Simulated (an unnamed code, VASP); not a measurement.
Ba2Be in VASP and in the unnamed code

```
Ba Be
1.0
     5.64552    0.00000    0.00000
     0.00000    5.64552    0.00000
     0.00000    0.00000    5.64552
Ba Be
4 2
Direct
  0.25000 0.25000 0.75000
  0.75000 0.25000 0.25000
  0.25000 0.75000 0.25000
  0.75000 0.75000 0.75000
  0.50000 0.50000 0.50000
  0.00000 0.00000 0.00000
```

Change from the starting cell: species swapped into the Cu2O type (Pn-3m, No. 224).

Alike in both runs: task relaxation of cell and atoms; functional PBE; k mesh 4 × 4 × 4; occupations gaussian, width 0.1 eV; no spin polarisation.

|  | VASP | unnamed code |
| --- | --- | --- |
| version | VASP 6.6.1 | unnamed code |
| potentials or method | VASP PAW PBE potentials, release 64 (Ba_sv, Be), cutoff 600 eV | scalar-relativistic, plane waves, PAW |
| valence electrons in the cell | 44 | 44 |

|  | VASP | unnamed code | unnamed code less VASP |
| --- | --- | --- | --- |
| gap on the k mesh at the Fermi level, each at its own relaxed structure (eV) | none | none | - |
| relaxed volume (Å³/atom) | 56.45 | 54.87 | -1.577 |
| relaxed length of the cell vector where the two differ most in proportion (Å) | 6.970 | 6.905 | -0.0655 |

A gap of «none» marks a metal or a gap that the smearing closes.

Spin-orbit coupling is off throughout. Noted on VASP's run: the volume moved by over 15 %.

Time and hardware:

|  | VASP | unnamed code |
| --- | --- | --- |
| wall time | not given | 37 s |
| run on | 1 core | 1 thread |
| processor | virtual AMD Turin | Intel Xeon Platinum 8259CL (Skylake/Cascade Lake) |
| launch command | `mpirun -np 1 vasp_std > vasp.out` | `dft run input.yaml --threads 1 --pin off --max-ram 2560MiB --backend cpu --events-out ev --progress --plain --runs-dir out` |

Each time is that of a single run on a shared host, so it is rough. The unnamed code's time covers its whole relaxation, of 7 steps. The unnamed code was a development build.
